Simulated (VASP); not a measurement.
Here is a VASP 6.6.1 calculation.

The input INCAR:

```
PREC = Accurate
ENCUT = 400
EDIFF = 1E-6
ISMEAR = 0
SIGMA = 0.02
LREAL = False
LASPH = True
NELM = 120
ALGO = Normal
ISIF = 2
LWAVE = False
LCHARG = False
LDIPOL = True
IDIPOL = 3
DIPOL = 0.5 0.5 0.500
GGA = PE
NBANDS = 16
GGA_COMPAT = False
NELMDL = -8
```

File KPOINTS:

```
Automatic mesh
0
Gamma
  9 9 1
```

File POSCAR:

```
InP
1.0
    4.0940000000      0.0000000000      0.0000000000
   -2.0470000000      3.5455080031      0.0000000000
    0.0000000000      0.0000000000     28.0000000000
In P
1 1
Direct
    0.3333333333      0.6666666667      0.5025535714
    0.6666666667      0.3333333333      0.4974464286
```

Potentials or basis: VASP PAW PBE potentials, release 64 (In_d, P).

Command:

```console
$ cat potpaw_PBE.64/In_d/POTCAR potpaw_PBE.64/P/POTCAR > POTCAR
$ mpirun -np 1 vasp_std > vasp.out
```

Task: What does it give for the largest force?

Result: 0.190 eV/Å.

Task: Predict the band gap on the k mesh.

Result: 1.26 eV (least direct gap 1.62 eV).

Forces in eV/Å, atoms in the order of the input:
```
In   0.000  0.000  0.190
P    0.000  0.000 -0.190
```

Caveat: spin-orbit coupling is left out, which moves the levels of the heavy elements.

Time and hardware: the PBE single point behind this (2 atoms in its input) took 70 s (wall time) on one MPI rank of Intel Xeon 6975P-C (Granite Rapids). The host was shared, so the time is rough.
